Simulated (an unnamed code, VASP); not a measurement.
**Se: VASP beside the unnamed code**

File INCAR:

```
ALGO = Normal ; EDIFF = 1E-6
EDIFFG = -0.005 ; ENCUT = 600
GGA = PE ; IBRION = 2
ISIF = 3 ; ISMEAR = -1
LASPH = T ; LCHARG = F
LREAL = F ; LWAVE = F
NELM = 100 ; NSW = 100
PREC = Accurate ; SIGMA = 0.03
```

KPOINTS

```
k-points
0
Gamma
  19 19 10
```

Contents of POSCAR:

```
Se
1.0
    2.5123336524      0.0000000000      0.0000000000
   -1.2561668262      2.1757447658      0.0000000000
    0.0000000000      0.0000000000      4.0699805169
Se
2
Direct
    0.3333333333      0.6666666667      0.2500000000
    0.6666666667      0.3333333333      0.7500000000
```

Input for the unnamed code:

```yaml
crystal:
  lattice:
    - [2.5123336524, 0.0, 0.0]
    - [-1.2561668262, 2.1757447658, 0.0]
    - [0.0, 0.0, 4.0699805169]
  atoms:
    - { symbol: Se, position: [0.3333333333, 0.6666666667, 0.25] }
    - { symbol: Se, position: [0.6666666667, 0.3333333333, 0.75] }
kpoints:
  mp_grid: { grid: [19, 19, 10] }
scf:
  occupations: { method: fermi_dirac, width: 0.03 }
hamiltonian:
  xc: pbe
  pseudopotentials: { kind: paw }
output:
  forces: true
  stress: true
relax:
  f_tol: 0.005
  max_steps: 80
  cell: {}
```

Alike in both runs: task relaxation of cell and atoms; functional PBE; k mesh 19 × 19 × 10; occupations fermi-dirac, width 0.03 eV; no spin polarisation.

```csv
,VASP,unnamed code
version,VASP 6.6.1,unnamed code
potentials or method,"VASP PAW PBE potentials, release 64 (Se)","PAW with the unnamed code's default frozen-core files, scalar-relativistic"
plane-wave cutoff (eV),600,420
valence electrons in the cell,12,32
```

|  | VASP | unnamed code | unnamed code less VASP |
| --- | --- | --- | --- |
| relaxed volume (Å³/atom) | 22.42 | 22.40 | -0.012 |
| relaxed length of the cell vector where the two differ most in proportion (Å) | 3.685 | 3.684 | -0.0013 |

VASP's potentials hold 12 valence electrons a cell and the unnamed code's 32, so a difference there can come from the potentials and not from the codes.

Noted on VASP's run: the volume moved by over 15 %.

How long it took:

|  | VASP | unnamed code |
| --- | --- | --- |
| wall time | not given | 132 s |
| run on | 1 core | 1 thread |
| processor | virtual AMD Turin | Intel Xeon Platinum 8259CL (Skylake/Cascade Lake) |
| launch command | `mpirun -np 1 vasp_std > vasp.out` | `dft run input.yaml --threads 1 --pin off --max-ram 2048MiB --backend cpu --events-out ev --progress --plain --runs-dir out` |

Each time is that of a single run on a host shared with other jobs, which can slow it. The unnamed code's time covers its whole relaxation, of 20 steps. The unnamed code was a development build.
